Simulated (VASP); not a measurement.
Runs of VASP 6.6.1 on Mo2H3. The structure is that of space group Pm-3m (No. 221), or close to it. The cells are those of the table. The cell was generated, and may not be a known phase.

```csv
task,cell,k mesh,cutoff (eV),gap on the mesh (eV),pressure (GPa)
relaxation of cell and atoms,"relaxed from a = 3.466 Å, 5 atoms",12 × 12 × 12,600,none,0.1
single point,"a = 3.466 Å, 5 atoms",6 × 6 × 6,520,none,0.2
relaxation of cell and atoms,"relaxed from a = 3.903 Å, 5 atoms",4 × 4 × 4,600,none,-0.2
single point,"a = 3.903 Å, 5 atoms",4 × 4 × 4,520,none,-30.8
relaxation of cell and atoms,"relaxed from a = 3.470 Å, 5 atoms",6 × 6 × 6,600,none,-0.4
single point,"a = 3.470 Å, 5 atoms",4 × 4 × 4,520,none,0.1
single point,"a = 3.466 Å, 5 atoms",12 × 12 × 12,520,none,(a)
```

Alike in all rows: level PBE; potentials or basis VASP PAW PBE potentials, release 64 (H, Mo_sv); no spin polarisation; smearing gaussian 0.1 eV.

Q: Estimate the missing entries.

A: (a) 0.3.

Caveats: some runs use coarse meshes; an odd number of electrons without spin polarisation forces a metal; a magnetic or distorted state may lie lower; the relaxation stopped at its first step, so nothing moved (at least some runs).

A k mesh can miss the band edges, and the runs leave out spin-orbit coupling on Mo.

A gap of «none» marks levels without a gap at the run's occupations.

Wall time of the runs with 5 atoms in the input: PBE single point (4 runs), 8.1 to 29 s each; PBE cell relaxation (3 runs), 9.6 to 27 s each. They ran on one MPI rank of various AMD EPYC and Intel Xeon processors. Launch command: `mpirun -np 1 vasp_std > vasp.out`. This isn't a like-for-like benchmark. The hosts were shared with other jobs, which can slow a run.
